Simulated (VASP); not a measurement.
# MoW14 (a cell with a defect) in VASP: single point with PBE

Aim: the single point of MoW14 (a cell with a defect) with PBE.

Program: VASP 6.6.1. These are calculated values, not measurements. Logs are shortened: lines on timing, memory, paths and dates and some standing lists are left out, and cuts for length are marked.

### 1 The cell of the first run

The cell holds a defect, 15 atoms: a = 6.320 Å, b = 6.320 Å, c = 6.320 Å, α = 90.00°, β = 90.00°, γ = 90.00°.

### 2 Single point, PBE

Input file INCAR:

```
PREC = Accurate
ENCUT = 520
EDIFF = 1E-6
ISMEAR = 0
SIGMA = 0.1
LREAL = Auto
LASPH = True
NELM = 80
ALGO = Normal
ISIF = 2
LWAVE = False
LCHARG = True
GGA = PE
LELF = True
LVHAR = True
NBANDS = 118
```

Input file KPOINTS:

```
regular mesh
0
Gamma
  3 3 3
```

Input file POSCAR:

```
MoW14
1.0
    6.3200000000      0.0000000000      0.0000000000
    0.0000000000      6.3200000000      0.0000000000
    0.0000000000      0.0000000000      6.3200000000
W Mo
14 1
Direct
    0.0003678041     -0.0019096083      0.0000753651
    0.4996604853     -0.0018983297      0.0004685396
    0.0003447104      0.4973897721      0.0004838659
    0.0006825673     -0.0015999554      0.4994627549
    0.5000573737     -0.0019154193      0.4997761437
    0.7480096751      0.2499081172      0.2479116955
    0.0003594847      0.4977850777      0.4997728273
    0.2522071804      0.7457498496      0.2478601391
    0.2521742793      0.2499432646      0.7520258881
    0.4996676758      0.4973881842      0.4996710379
    0.7472385236      0.7449875406      0.2473985969
    0.7471917578      0.2505925619      0.7529572460
    0.2527998621      0.7448732917      0.7529489962
    0.7480772553      0.7457505416      0.7520396145
    0.2524900651      0.2503019118      0.2475736893
```

Potentials or basis: VASP PAW PBE potentials, release 64 (W_sv, Mo_sv).

Started as:

```console
$ cat potpaw_PBE.64/W_sv/POTCAR potpaw_PBE.64/Mo_sv/POTCAR > POTCAR
$ mpirun -np 1 vasp_std > vasp.out
```

OUTCAR:

```text
PREC = Accurate
   ENCUT = 520
   EDIFF = 1E-6
   ISMEAR = 0
   LREAL = Auto
   LASPH = True
   NELM = 80
   ISIF = 2
   GGA = PE

 ion  position               nearest neighbor table
   1  0.000  0.998  0.000-   9 2.74  15 2.74   8 2.74   6 2.74  14 2.75  13 2.75  12 2.75  11 2.75
                             2 3.16   3 3.16   4 3.16   4 3.16   3 3.16   2 3.16
   2  0.500  0.998  0.000-  15 2.72   8 2.73  12 2.73   6 2.73  13 2.73  11 2.73   9 2.73  14 2.73
                             1 3.16   5 3.16   5 3.16   1 3.16
   3  0.000  0.497  0.000-  15 2.72   6 2.73  13 2.73  12 2.73   8 2.73  11 2.73   9 2.73  14 2.73
                             7 3.16   1 3.16   1 3.16   7 3.16
   4  0.001  0.998  0.499-  15 2.76   9 2.76   6 2.76   8 2.76  14 2.77  11 2.77  13 2.77  12 2.77
                             5 3.16   7 3.16   1 3.16   1 3.16   7 3.16   5 3.16
   5  0.500  0.998  0.500-   6 2.74   9 2.74  15 2.74   8 2.74  14 2.75  11 2.75  12 2.75  13 2.75
                            10 3.16   2 3.16   4 3.16   4 3.16   2 3.16  10 3.16
   6  0.748  0.250  0.248-   3 2.73  10 2.73   2 2.73   5 2.74   1 2.74   7 2.74   4 2.76  12 3.13
                            11 3.13  15 3.13  15 3.19  11 3.19  12 3.19
   7  0.000  0.498  0.500-   8 2.74  15 2.74   9 2.74   6 2.74  14 2.75  11 2.75  13 2.75  12 2.75
                             3 3.16  10 3.16   4 3.16   4 3.16  10 3.16   3 3.16
   8  0.252  0.746  0.248-   2 2.73   3 2.73  10 2.73   7 2.74   1 2.74   5 2.74   4 2.76  13 3.13
                            11 3.13  15 3.13  15 3.19  11 3.19  13 3.19
   9  0.252  0.250  0.752-  10 2.73   3 2.73   2 2.73   1 2.74   7 2.74   5 2.74   4 2.76  13 3.13
                            12 3.13  15 3.13  15 3.19  12 3.19  13 3.19
  10  0.500  0.497  0.500-  15 2.72   9 2.73  11 2.73   6 2.73   8 2.73  12 2.73  13 2.73  14 2.73
                             5 3.16   7 3.16   7 3.16   5 3.16
  11  0.747  0.745  0.247-  10 2.73   3 2.73   2 2.73   5 2.75   7 2.75   1 2.75   4 2.77   8 3.13
                             6 3.13  14 3.13  14 3.19   6 3.19   8 3.19
  12  0.747  0.251  0.753-   3 2.73   2 2.73  10 2.73   1 2.75   5 2.75   7 2.75   4 2.77   6 3.13
                             9 3.13  14 3.13  14 3.19   9 3.19   6 3.19
  13  0.253  0.745  0.753-   3 2.73   2 2.73  10 2.73   7 2.75   1 2.75   5 2.75   4 2.77   8 3.13
                             9 3.13  14 3.13  14 3.19   9 3.19   8 3.19
  14  0.748  0.746  0.752-   3 2.73  10 2.73   2 2.73   7 2.75   5 2.75   1 2.75   4 2.77  12 3.13
                            13 3.13  11 3.13  11 3.19  13 3.19  12 3.19
  15  0.252  0.250  0.248-   3 2.72  10 2.72   2 2.72   7 2.74   1 2.74   5 2.74   4 2.76   8 3.13
                             6 3.13   9 3.13   9 3.19   6 3.19   8 3.19

  LATTYP: Found a simple cubic cell.
 ALAT       =     6.3200000000

  Lattice vectors:

 A1 = (   6.3200000000,   0.0000000000,   0.0000000000)
 A2 = (   0.0000000000,   6.3200000000,   0.0000000000)
[... 165 lines left out ...]
  Fermi-wavevector in a.u.,A,eV,Ry     =   1.539681  2.909576 32.254225  2.370619
  Thomas-Fermi vector in A             =   2.645875
   LORBIT       =      0    0 simple, 1 ext, 2 COOP (PROOUT), +10 PAW based schemes
   GGA     = PE    functional components
   LHFCALC =     F    Hartree Fock is set to
   AEXX    =    0.0000 exact exchange contribution
   IVDW    =     0    specifies the selected vdW correction
   LEPSILON=     F    determine dielectric tensor
   LRPA    =     F    only Hartree local field effects (RPA)
 non-spin polarized calculation
 Gauss-broadening in eV      SIGMA  =   0.10
  energy-cutoff  :      520.00
  volume of cell :      252.44
 maximum number of plane-waves:      6859
   NGX = 23   NGY = 23   NGZ = 23

 number of electron     210.0000002 magnetization

 Free energy of the ion-electron system (eV)
  ---------------------------------------------------
  ext. energy  EPLUGINS =         0.00000000
  ---------------------------------------------------
  free energy    TOTEN  =      -188.89264414 eV

  energy without entropy =     -188.82033068  energy(sigma->0) =     -188.85648741

 E-fermi :  10.2921     XC(G=0): -13.1987

 val. band max:       10.2427869910   @ k =   0.0000   0.0000   0.0000
 cond. band min:      10.3028560617   @ k =   0.3333   0.0000   0.0000
 fundamental gap:      0.0600690707
 Fermi energy:        10.2921360963

 k-point     1 :       0.0000    0.0000    0.0000
  band No.  band energies     occupation
      1     -63.5843      2.00000
      2     -63.5247      2.00000
      3     -63.5244      2.00000
      4     -63.5077      2.00000
      5     -63.4914      2.00000
      6     -63.4803      2.00000
[... 1669 lines left out ...]
    116      12.6063      0.00000
    117      12.6960      0.00000
 [bands above 117 left out]

------------------------ aborting loop because EDIFF is reached ----------------------------------------

  FORCE on cell =-STRESS in cart. coord.  units (eV):
  Direction    XX          YY          ZZ          XY          YZ          ZX
  --------------------------------------------------------------------------------------
  -------------------------------------------------------------------------------------
  Total       -0.5950202     -0.5916075     -0.5958793      0.1072691     -0.0984805     -0.0944766
  in kB       -3.7765134     -3.7548536     -3.7819660      0.6808228     -0.6250423     -0.5996302
  external PRESSURE =      -3.7711110 kB  Pullay stress =       0.0000000 kB

 VOLUME and BASIS-vectors are now :
 -----------------------------------------------------------------------------
  energy-cutoff  :      520.00
  volume of cell :      252.44
      direct lattice vectors                 reciprocal lattice vectors
     6.320000000  0.000000000  0.000000000     0.158227848  0.000000000  0.000000000
     0.000000000  6.320000000  0.000000000     0.000000000  0.158227848  0.000000000
     0.000000000  0.000000000  6.320000000     0.000000000  0.000000000  0.158227848

 POSITION                                       TOTAL-FORCE (eV/Angst)
 -----------------------------------------------------------------------------------
      0.00232      6.30793      0.00048        -0.013589     -0.012073     -0.014329
      3.15785      6.30800      0.00296         0.012268     -0.013921     -0.013591
      0.00218      3.14350      0.00306        -0.014139      0.013241     -0.013727
      0.00431      6.30989      3.15660        -0.021499     -0.020526      0.022019
      3.16036      6.30789      3.15859         0.010890     -0.011461      0.011780
      4.72742      1.57942      1.56680        -0.003726      0.008828     -0.005790
      0.00227      3.14600      3.15856        -0.012522      0.013005      0.010907
      1.59395      4.71314      1.56648         0.006965     -0.003413     -0.001858
      1.59374      1.57964      4.75280         0.007248      0.002778      0.007850
      3.15790      3.14349      3.15792         0.011214      0.013777      0.019990
      4.72255      4.70832      1.56356        -0.008250     -0.009810     -0.018897
      4.72225      1.58374      4.75869        -0.006487      0.007769      0.003783
      1.59770      4.70760      4.75864         0.015089     -0.002488      0.003686
      4.72785      4.71314      4.75289        -0.008779     -0.003887      0.010053
      1.59574      1.58191      1.56467         0.025317      0.018181     -0.021876
 -----------------------------------------------------------------------------------
    total drift:                                0.000132      0.014591      0.001255

  FREE ENERGIE OF THE ION-ELECTRON SYSTEM (eV)
  ---------------------------------------------------
  free  energy   TOTEN  =      -188.8926441380 eV

  energy  without entropy=     -188.8203306824  energy(sigma->0) =     -188.85648741
```

OSZICAR:

```text
N       E                     dE             d eps       ncg     rms          rms(c)
DAV:   1     0.322438103204E+04    0.32244E+04   -0.12062E+05  3320   0.209E+03
DAV:   2     0.750472803051E+02   -0.31493E+04   -0.30990E+04  3304   0.702E+02
DAV:   3    -0.182513366399E+03   -0.25756E+03   -0.24343E+03  3886   0.174E+02
DAV:   4    -0.197512739561E+03   -0.14999E+02   -0.14361E+02  3920   0.338E+01
DAV:   5    -0.198123810483E+03   -0.61107E+00   -0.60302E+00  4056   0.618E+00    0.753E+01
DAV:   6    -0.190809918464E+03    0.73139E+01   -0.14240E+01  3848   0.169E+01    0.297E+01
DAV:   7    -0.189593340112E+03    0.12166E+01   -0.12091E+01  4000   0.159E+01    0.664E+00
DAV:   8    -0.188936961845E+03    0.65638E+00   -0.43318E+00  4088   0.853E+00    0.207E+00
DAV:   9    -0.188923658253E+03    0.13304E-01   -0.45251E-01  4216   0.249E+00    0.139E+00
DAV:  10    -0.188893917192E+03    0.29741E-01   -0.11328E-01  4336   0.175E+00    0.506E-01
DAV:  11    -0.188892798740E+03    0.11185E-02   -0.17385E-02  4168   0.784E-01    0.224E-01
DAV:  12    -0.188892703572E+03    0.95168E-04   -0.29585E-03  4128   0.324E-01    0.118E-01
DAV:  13    -0.188892674320E+03    0.29252E-04   -0.47065E-04  4288   0.131E-01    0.542E-02
DAV:  14    -0.188892653081E+03    0.21239E-04   -0.15957E-04  4232   0.750E-02    0.267E-02
DAV:  15    -0.188892648142E+03    0.49389E-05   -0.27042E-05  4184   0.262E-02    0.140E-02
DAV:  16    -0.188892645647E+03    0.24954E-05   -0.56712E-06  3264   0.137E-02    0.555E-03
DAV:  17    -0.188892644344E+03    0.13026E-05   -0.10293E-06  2184   0.611E-03    0.209E-03
DAV:  18    -0.188892644138E+03    0.20638E-06   -0.42093E-07  1952   0.265E-03
   1 F= -.18889264E+03 E0= -.18885649E+03  d E =-.723135E-01
```

stdout:

```text
POSCAR found type information on POSCAR W Mo
 POSCAR found :  2 types and      15 ions
 scaLAPACK will be used
 LDA part: xc-table for (Slater+PW92), standard interpolation
 POSCAR, INCAR and KPOINTS ok, starting setup
 FFT: planning ... GRIDC
 FFT: planning ... GRID_SOFT
 FFT: planning ... GRID
 WAVECAR not read
 entering main loop
```

It took 24 min on 1 thread of AMD EPYC (Zen 3), shared host; peak memory 0.46 GiB.

What came out:

* Free energy: -188.8926 eV
* Pressure: -0.4 GPa
* Largest force: 0.038 eV/Å
* Band gap on the k mesh: zero (filled and empty bands touch)

Forces in eV/Å, atoms in the order of the input:
```
W   -0.014 -0.012 -0.014
W    0.012 -0.014 -0.014
W   -0.014  0.013 -0.014
W   -0.021 -0.021  0.022
W    0.011 -0.011  0.012
W   -0.004  0.009 -0.006
W   -0.013  0.013  0.011
W    0.007 -0.003 -0.002
W    0.007  0.003  0.008
W    0.011  0.014  0.020
W   -0.008 -0.010 -0.019
W   -0.006  0.008  0.004
W    0.015 -0.002  0.004
W   -0.009 -0.004  0.010
Mo   0.025  0.018 -0.022
```

Caveat: spin-orbit coupling is left out, which moves the levels of the heavy elements.

The gap in the log of VASP goes by the Fermi energy; the results here count the filled bands.